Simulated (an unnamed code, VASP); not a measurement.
B3Pd: VASP beside the unnamed code

```
CELL_PARAMETERS angstrom
3.50553 0.00000 0.00000
-1.75277 3.03588 0.00000
0.00000 0.00000 3.34906
ATOMIC_POSITIONS crystal
B 0.50000 0.00000 0.50000
B 0.00000 0.50000 0.50000
B 0.50000 0.50000 0.50000
Pd 0.00000 0.00000 0.00000
```

Alike in both runs: task single point; functional PBE; k mesh 6 × 6 × 6; occupations gaussian, width 0.1 eV; collinear spin.

```csv
,VASP,unnamed code
version,VASP 6.6.1,unnamed code
potentials or method,"VASP PAW PBE potentials, release 64 (B, Pd)","scalar-relativistic, plane waves, PAW"
plane-wave cutoff (eV),500,420
valence electrons in the cell,19,27
```

```csv
,VASP,unnamed code,unnamed code less VASP
gap on the k mesh at the Fermi level (eV),none,none,-
pressure (GPa),-0.4,-0.4,-0.02
"traceless stress, the component that is largest in VASP (GPa)",-1.31,-1.33,-0.022
net moment per atom (μB),0.00,0.00,0.000
```

A gap of «none» marks a metal or a gap that the smearing closes. The functional is the same, so the differences come from potentials, cutoffs and numerics. VASP's potentials hold 19 valence electrons a cell and the unnamed code's 27, so a difference there can come from the potentials and not from the codes. The unnamed code's warnings: seeded moment not kept.

Time and hardware:

|  | VASP | unnamed code |
| --- | --- | --- |
| wall time | not given | 4.5 s |
| run on | 1 core | 1 thread |
| processor | Intel Xeon 8481C | Arm Neoverse V2 |
| launch command | `mpirun -np 1 vasp_std > vasp.out` | `dft run input.yaml --threads 1 --pin off --max-ram 2560MiB --backend cpu --events-out ev --progress --plain --runs-dir out` |

Each time is that of a single run on a shared host, so it is rough. A run may also have computed things that aren't shown. The unnamed code was a development build. These times show the scale of the cost.
